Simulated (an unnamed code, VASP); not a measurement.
**One calculation of SnO2, two programs**

```
Sn O
1.0
     4.72127   -0.11803    0.00000
    -0.11811    4.72425    0.00000
     0.00000    0.00000    3.19002
Sn O
2 4
Direct
  0.50000 0.50000 0.50000
  0.00000 0.00000 0.00000
  0.30557 0.30657 0.00000
  0.80557 0.19343 0.50000
  0.19443 0.80657 0.50000
  0.69443 0.69343 0.00000
```

Change from the starting cell: strain -0.0500 x Voigt [0, 0, 0, 0, 0, 1], atoms carried along.

Alike in both runs: task single point; functional LDA; k mesh 6 × 6 × 8; occupations gaussian, width 0.05 eV; no spin polarisation.

```csv
,VASP,unnamed code
version,VASP 6.6.1,unnamed code
potentials or method,"VASP PAW LDA potentials, release 64 (Sn_d, O)","scalar-relativistic, plane waves, PAW"
plane-wave cutoff (eV),520,420
valence electrons in the cell,52,52
```

|  | VASP | unnamed code | unnamed code less VASP |
| --- | --- | --- | --- |
| gap on the k mesh at the Fermi level (eV) | 1.19 | 1.16 | -0.036 |
| least direct gap on the mesh (eV) | 1.19 | 1.16 | -0.036 |
| pressure (GPa) | 1.7 | 0.7 | -1.06 |
| traceless stress, the component that is largest in VASP (GPa) | 10.52 | 10.43 | -0.094 |
| rms of the force components (eV/Å) | 0.087 | 0.087 | +0.0001 |

LDA's correlation is that of Perdew and Zunger in VASP and of Perdew and Wang (1992) in the unnamed code. Atom by atom the forces differ by 0.010 eV/Å (rms over components).

Run times:

- unnamed code: 23 s of wall time on 1 thread of an Intel Xeon at 2.5 GHz (Skylake/Cascade Lake), started by `dft run input.yaml --threads 1 --pin off --max-ram 2560MiB --backend cpu --events-out ev --progress --plain --runs-dir out`.

Each run was timed once on a host shared with other jobs, which can slow it. A time includes anything else that the run computed. The unnamed code was a development build.
